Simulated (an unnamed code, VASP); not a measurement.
B: VASP beside the unnamed code

Contents of INCAR:

```
  PREC = Accurate
  ENCUT = 1230
  EDIFF = 1E-7
  ISMEAR = 0
  SIGMA = 0.1
  LREAL = False
  LASPH = True
  NELM = 120
  ALGO = Normal
  ISIF = 3
  LWAVE = False
  LCHARG = False
  GGA = PE
  IBRION = 2
  NSW = 90
  EDIFFG = -0.04
  GGA_COMPAT = False
  NELMIN = 4
```

Contents of KPOINTS:

```
regular mesh
0
Gamma
  6 6 2
```

POSCAR

```
B
1.0
    1.8814438100     -1.8145862600      0.0000000000
    1.8814438100      1.8145862600      0.0000000000
   -1.6845018500      0.0000000000      8.0604545800
B
8
Direct
    0.0000000000      0.0000000000      0.5000000000
    0.0000000000      0.0000000000      0.0000000000
    0.4460488400      0.1080912900      0.3724691100
    0.8919087100      0.5539511600      0.1275308900
    0.5539511600      0.8919087100      0.6275308900
    0.1080912900      0.4460488400      0.8724691100
    0.5644744200      0.4355255800      0.7500000000
    0.4355255800      0.5644744200      0.2500000000
```

Input for the unnamed code:

```yaml
crystal:
  lattice:
    - [1.88144381, -1.81458626, 0.0]
    - [1.88144381, 1.81458626, 0.0]
    - [-1.68450185, 0.0, 8.06045458]
  atoms:
    - { symbol: B, position: [0.0, 0.0, 0.5] }
    - { symbol: B, position: [0.0, 0.0, 0.0] }
    - { symbol: B, position: [0.44604884, 0.10809129, 0.37246911] }
    - { symbol: B, position: [0.89190871, 0.55395116, 0.12753089] }
    - { symbol: B, position: [0.55395116, 0.89190871, 0.62753089] }
    - { symbol: B, position: [0.10809129, 0.44604884, 0.87246911] }
    - { symbol: B, position: [0.56447442, 0.43552558, 0.75] }
    - { symbol: B, position: [0.43552558, 0.56447442, 0.25] }
basis:
  ecutwfc: 420
kpoints:
  mp_grid: { grid: [6, 6, 2] }
hamiltonian:
  xc: pbe
scf:
  occupations: { method: gaussian, width: 0.1 }
  lower_state_search: "off"
output:
  forces: true
  stress: true
  eigenvalues: true
relax:
  adjacent_minimum: "off"
  f_tol: 0.04
  max_steps: 70
  cell: { stress_tol: 0.4 }
```

Alike in both runs: task relaxation of cell and atoms; functional PBE; k mesh 6 × 6 × 2; occupations gaussian, width 0.1 eV; no spin polarisation.

|  | VASP | unnamed code |
| --- | --- | --- |
| version | VASP 6.6.1 | unnamed code |
| potentials or method | VASP PAW PBE potentials, release 64 (B_h) | scalar-relativistic, plane waves, PAW |
| plane-wave cutoff (eV) | 1230 | 420 |
| valence electrons in the cell | 24 | 24 |

VASP gave:

```
gap on the k mesh at the Fermi level, each at its own relaxed structure (eV)  : none
relaxed volume (Å³/atom)                                                      : 8.01
relaxed length of the cell vector where the two differ most in proportion (Å) : 7.822
```

Problem. Estimate the unnamed code's values.

Solution. gap on the k mesh at the Fermi level, each at its own relaxed structure (eV): none; relaxed volume (Å³/atom): 8.10; relaxed length of the cell vector where the two differ most in proportion (Å): 7.943.

A gap of «none» marks a metal or a gap that the smearing closes.

The k mesh is coarse, so the values compare programs but aren't converged. Noted on VASP's run: the volume moved by over 15 %.

How long it took:

|  | VASP | unnamed code |
| --- | --- | --- |
| wall time | not given | 22 s |
| run on | 1 core | 1 thread |
| processor | AMD EPYC 7R43 (Zen 3) | Arm Neoverse V1 |
| launch command | `mpirun -np 1 vasp_std > vasp.out` | `dft run input.yaml --threads 1 --pin off --max-ram 2560MiB --backend cpu --events-out ev --progress --plain --runs-dir out` |

Each time is that of a single run on a host shared with other jobs, which can slow it. The unnamed code's time covers its whole relaxation, of 11 steps. The unnamed code was a development build.
